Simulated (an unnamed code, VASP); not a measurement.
**Two plane-wave programs on Mo2W3**

Contents of INCAR:

```
PREC     = Accurate       # precision mode
ENCUT    = 500            # plane-wave cutoff, eV
EDIFF    = 1E-7           # SCF threshold, eV
ISMEAR   = 0              # smearing method
SIGMA    = 0.1            # smearing width, eV
LREAL    = F              # projectors in reciprocal space
LASPH    = T              # aspherical terms in the spheres
NELM     = 120            # most SCF steps
ALGO     = Normal         # electronic algorithm
ISIF     = 3              # what is computed and relaxed
LWAVE    = F              # write WAVECAR
LCHARG   = F              # write CHGCAR
GGA      = PE             # functional
IBRION   = 2              # ionic algorithm
NSW      = 90             # ionic steps
EDIFFG   = -0.04          # ionic threshold
GGA_COMPAT= F            
NELMIN   = 4            
KPAR     = 8
```

File KPOINTS:

```
Automatic mesh
0
Gamma
  6 6 6
```

POSCAR

```
Mo2W3
1.0
    0.0000000000      2.3170849600     11.5854248100
    1.6384264900      0.0000000000     11.5854248100
    1.6384264900      2.3170849600      0.0000000000
Mo W
2 3
Direct
    0.2000000000      0.2000000000      0.8000000000
    0.8000000000      0.8000000000      0.2000000000
    0.4000000000      0.4000000000      0.6000000000
    0.0000000000      0.0000000000      0.0000000000
    0.6000000000      0.6000000000      0.4000000000
```

Input for the unnamed code:

```yaml
crystal:
  lattice:
    - [0.0, 2.31708496, 11.58542481]
    - [1.63842649, 0.0, 11.58542481]
    - [1.63842649, 2.31708496, 0.0]
  atoms:
    - { symbol: Mo, position: [0.2, 0.2, 0.8] }
    - { symbol: Mo, position: [0.8, 0.8, 0.2] }
    - { symbol: W, position: [0.4, 0.4, 0.6] }
    - { symbol: W, position: [0.0, 0.0, 0.0] }
    - { symbol: W, position: [0.6, 0.6, 0.4] }
basis:
  ecutwfc: 420
kpoints:
  mp_grid: { grid: [6, 6, 6] }
hamiltonian:
  xc: pbe
scf:
  occupations: { method: gaussian, width: 0.1 }
  lower_state_search: "off"
output:
  forces: true
  stress: true
  eigenvalues: true
relax:
  adjacent_minimum: "off"
  f_tol: 0.04
  max_steps: 70
  cell: { stress_tol: 0.4 }
```

Alike in both runs: task relaxation of cell and atoms; functional PBE; k mesh 6 × 6 × 6; occupations gaussian, width 0.1 eV; no spin polarisation.

|  | VASP | unnamed code |
| --- | --- | --- |
| version | VASP 6.6.1 | unnamed code |
| potentials or method | VASP PAW PBE potentials, release 64 (Mo_sv, W_sv) | scalar-relativistic, plane waves, PAW |
| plane-wave cutoff (eV) | 500 | 420 |
| valence electrons in the cell | 70 | 70 |

```tsv
	VASP	unnamed code	unnamed code less VASP
gap on the k mesh at the Fermi level, each at its own relaxed structure (eV)	none	none	-
relaxed volume (Å³/atom)	16.00	15.96	-0.039
relaxed length of the cell vector where the two differ most in proportion (Å)	11.413	11.399	-0.0139
```

A gap of «none» marks a metal or a gap that the smearing closes.

The k mesh is coarse, so the values compare programs but aren't converged. Spin-orbit coupling is off throughout.

Cost of the runs:

- unnamed code: 12 s of wall time on 4 threads of an Arm Neoverse V2, started by `dft run input.yaml --threads 4 --pin off --max-ram 8192MiB --backend cpu --events-out ev --progress --plain --runs-dir out`.

Each time is that of a single run on a host shared with other jobs, which can slow it. The unnamed code's time covers its whole relaxation, of 6 steps. The unnamed code was a development build. These times show the scale of the cost.
